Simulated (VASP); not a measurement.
# Ni (Fm-3m) in VASP: single point with PBE

Aim: the single point of Ni with PBE.

All numbers are computed with VASP 6.6.1; they aren't measurements. Logs are shortened: lines on timing, memory, paths and dates and some standing lists are left out, and cuts for length are marked.

## 1. The cell of the first run

The structure is cubic, space group Fm-3m (No. 225). Conventional cell: a = 3.535 Å, b = 3.535 Å, c = 3.535 Å, α = 90.00°, β = 90.00°, γ = 90.00°. Within 3.3 Å of Ni (site symmetry m-3m) lie 12 Ni at 2.50 Å.

## 2. Single point, PBE

File INCAR:

```
SYSTEM = Ni
PREC = Accurate ; ENCUT = 520
EDIFF = 1E-7 ; ISMEAR = -1
SIGMA = 0.05 ; LREAL = .False.
LASPH = .True. ; NELM = 100
ALGO = Normal ; ISIF = 2
LWAVE = .False. ; LCHARG = .False.
GGA = PE ; NBANDS = 17
ISYM = 0
```

File KPOINTS:

```
regular mesh
0
Gamma
  8 13 10
  0 0 0
```

File POSCAR:

```
Ni
1.0
   -1.7673500000     -3.5347000000     -1.7673500000
   -1.7673500000      0.0000000000     -1.7673500000
    1.7673500000      0.0000000000     -1.7673500000
Ni
2
Direct
    0.0000000000      0.0000000000      0.0000000000
    0.5000000000      0.0000000000      0.5000000000
```

Potentials or basis: VASP PAW PBE potentials, release 64 (Ni).

The run is started by

```console
> cat potpaw_PBE.64/Ni/POTCAR > POTCAR
> mpirun -np 1 vasp_std > vasp.out
```

OUTCAR:

```text
SYSTEM = Ni
   PREC = Accurate
   ENCUT = 520
   EDIFF = 1E-7
   ISMEAR = -1
   LREAL = .False.
   LASPH = .True.
   NELM = 100
   ISIF = 2
   GGA = PE
   ISYM = 0

 ion  position               nearest neighbor table
   1  0.000  0.000  0.000-   2 2.50   2 2.50   2 2.50   2 2.50   2 2.50   2 2.50   2 2.50   2 2.50

   2  0.500  0.000  0.500-   1 2.50   1 2.50   1 2.50   1 2.50   1 2.50   1 2.50   1 2.50   1 2.50

IMPORTANT INFORMATION: All symmetrisations will be switched off!
NOSYMM: (Re-)initialisation of all symmetry stuff for point group C_1.

----------------------------------------------------------------------------------------

                                     Primitive cell

  volume of cell :      22.0815

  direct lattice vectors                    reciprocal lattice vectors
    -1.767350000 -3.534700000 -1.767350000     0.000000000 -0.282909441  0.000000000
    -1.767350000  0.000000000 -1.767350000    -0.282909441  0.282909441 -0.282909441
     1.767350000  0.000000000 -1.767350000     0.282909441  0.000000000 -0.282909441

  length of vectors
     4.329105697  2.499410339  2.499410339     0.282909441  0.490013525  0.400094368

  position of ions in fractional coordinates (direct lattice)
     0.000000000  0.000000000  0.000000000
     0.500000000  0.000000000  0.500000000

  ion indices of the primitive-cell ions
   primitive index   ion index
                 1           1
                 2           2

----------------------------------------------------------------------------------------

 KPOINTS: regular mesh

Automatic generation of k-mesh.
 Grid dimensions read from file:
 generate k-points for:    8   13   10

 Generating k-lattice:

  Cartesian coordinates                     Fractional coordinates (reciprocal lattice)
     0.000000000 -0.035363680  0.000000000     0.125000000  0.000000000  0.000000000
    -0.021762265  0.021762265 -0.021762265     0.000000000  0.076923077  0.000000000
     0.028290944  0.000000000 -0.028290944     0.000000000  0.000000000  0.100000000

  Length of vectors
     0.035363680  0.037693348  0.040009437

  Shift w.r.t. Gamma in fractional coordinates (k-lattice)
     0.000000000  0.000000000  0.000000000

 -----------------------------------------------------------------------------
|                                                                             |
|           W    W    AA    RRRRR   N    N  II  N    N   GGGG   !!!           |
|           W    W   A  A   R    R  NN   N  II  NN   N  G    G  !!!           |
|           W    W  A    A  R    R  N N  N  II  N N  N  G       !!!           |
[... 64 lines left out ...]
   LASPH  =      T    aspherical Exc in radial PAW
   ENCUT  =  520.0 eV  38.22 Ry    6.18 a.u.   8.05  4.65  4.65*2*pi/ulx,y,z
   NELM   =    100;   NELMIN=  2; NELMDL= -5     # of ELM steps
   EDIFF  = 0.1E-06   stopping-criterion for ELM
   LREAL  =      F    real-space projection
   EDIFFG = 0.1E-05   stopping-criterion for IOM
   NSW    =      0    number of steps for IOM
   IBRION =     -1    ionic relax: 0-MD 1-quasi-New 2-CG
   NFREE  =      0    steps in history (QN), initial steepest desc. (CG)
   ISIF   =      2    stress and relaxation
   ISYM   =      0    0-nonsym 1-usesym 2-fastsym
   POTIM  = 0.5000    time-step for ionic-motion
   TEBEG  =    0.0;   TEEND  =   0.0 temperature during run
   PSTRESS=    0.0 pullay stress
   NELECT =      20.0000    total number of electrons
   NUPDOWN=      -1.0000    fix difference up-down
   EMIN   =  10.00;   EMAX   =-10.00  energy-range for DOS
   EFERMI =   0.00;   METHOD = LEGACY
   ISMEAR =    -1;   SIGMA  =   0.05  broadening in eV -4-tet -1-fermi 0-gaus
   EFERMI_NEDOS =   21; number of points for ismear=-14 and -15
   IALGO  =     38    algorithm
   IMIX   =      4    mixing-type and parameters
     AMIX     =   0.40;   BMIX     =  1.00
     AMIX_MAG =   1.60;   BMIX_MAG =  1.00
  volume/ion in A,a.u.               =      11.04        74.51
  Fermi-wavevector in a.u.,A,eV,Ry     =   1.583953  2.993237 34.135750  2.508907
  Thomas-Fermi vector in A             =   2.683645
   LORBIT       =      0    0 simple, 1 ext, 2 COOP (PROOUT), +10 PAW based schemes
   GGA     = PE    functional components
   LHFCALC =     F    Hartree Fock is set to
   AEXX    =    0.0000 exact exchange contribution
   IVDW    =     0    specifies the selected vdW correction
   LEPSILON=     F    determine dielectric tensor
   LRPA    =     F    only Hartree local field effects (RPA)
 non-spin polarized calculation
  energy-cutoff  :      520.00
  volume of cell :       22.08
 maximum number of plane-waves:       613
   NGX = 17   NGY =  9   NGZ =  9

 number of electron      19.9999988 magnetization

 Free energy of the ion-electron system (eV)
  ---------------------------------------------------
  ext. energy  EPLUGINS =         0.00000000
  ---------------------------------------------------
  free energy    TOTEN  =       -10.85006444 eV

  energy without entropy =      -10.79205500  energy(sigma->0) =      -10.82105972

 E-fermi :   8.9841     XC(G=0): -13.1670

 val. band max:        8.9830718288   @ k =   0.0000   0.0000   0.2000
 cond. band min:       8.9859278715   @ k =  -0.2500   0.0000   0.3000
 fundamental gap:      0.0028560427
 Fermi energy:         8.9841107728

 k-point     1 :       0.0000    0.0000    0.0000
  band No.  band energies     occupation
      1       0.2437      2.00000
      2       4.8008      2.00000
      3       5.3809      2.00000
      4       7.1735      2.00000
      5       7.1749      2.00000
      6       7.1751      2.00000
[... 457 lines left out ...]
      4       6.8355      2.00000
      5       7.3858      2.00000
      6       7.4475      2.00000
[... 9 lines left out ...]
     16      28.2222      0.00000
     17      29.4042      0.00000

 [... further k-points ...]
[... 5 lines left out ...]
  --------------------------------------------------------------------------------------
  -------------------------------------------------------------------------------------
  Total       -0.5182440     -0.4786168     -0.5182438     -0.0016364     -0.0016363     -0.0023731
  in kB      -37.6025372    -34.7272842    -37.6025248     -0.1187342     -0.1187261     -0.1721897
  external PRESSURE =     -36.6441154 kB  Pullay stress =       0.0000000 kB

 VOLUME and BASIS-vectors are now :
 -----------------------------------------------------------------------------
  energy-cutoff  :      520.00
  volume of cell :       22.08
      direct lattice vectors                 reciprocal lattice vectors
    -1.767350000 -3.534700000 -1.767350000     0.000000000 -0.282909441  0.000000000
    -1.767350000  0.000000000 -1.767350000    -0.282909441  0.282909441 -0.282909441
     1.767350000  0.000000000 -1.767350000     0.282909441  0.000000000 -0.282909441

 POSITION                                       TOTAL-FORCE (eV/Angst)
 -----------------------------------------------------------------------------------
      0.00000      0.00000      0.00000         0.000000      0.000000     -0.000000
      0.00000     -1.76735     -1.76735        -0.000000     -0.000000      0.000000
 -----------------------------------------------------------------------------------
    total drift:                                0.000001     -0.000000     -0.000001

  FREE ENERGIE OF THE ION-ELECTRON SYSTEM (eV)
  ---------------------------------------------------
  free  energy   TOTEN  =       -10.8500644441 eV

  energy  without entropy=      -10.7920550038  energy(sigma->0) =      -10.82105972
```

It took 90 s on 1 thread of Intel Xeon Platinum 8375C at 2.90GHz (Ice Lake), shared host; peak memory 0.27 GiB.

What came out:

```
Free energy            : -10.8501 eV
Pressure               : -3.7 GPa
Band gap on the k mesh : zero (band 10 reaches 9.15 eV, above the bottom of band 11 at 8.46 eV)
```

Caveat: the run has no spin polarisation. Spin polarisation is off, so any magnetic state and its effect on volume and gap are missing.
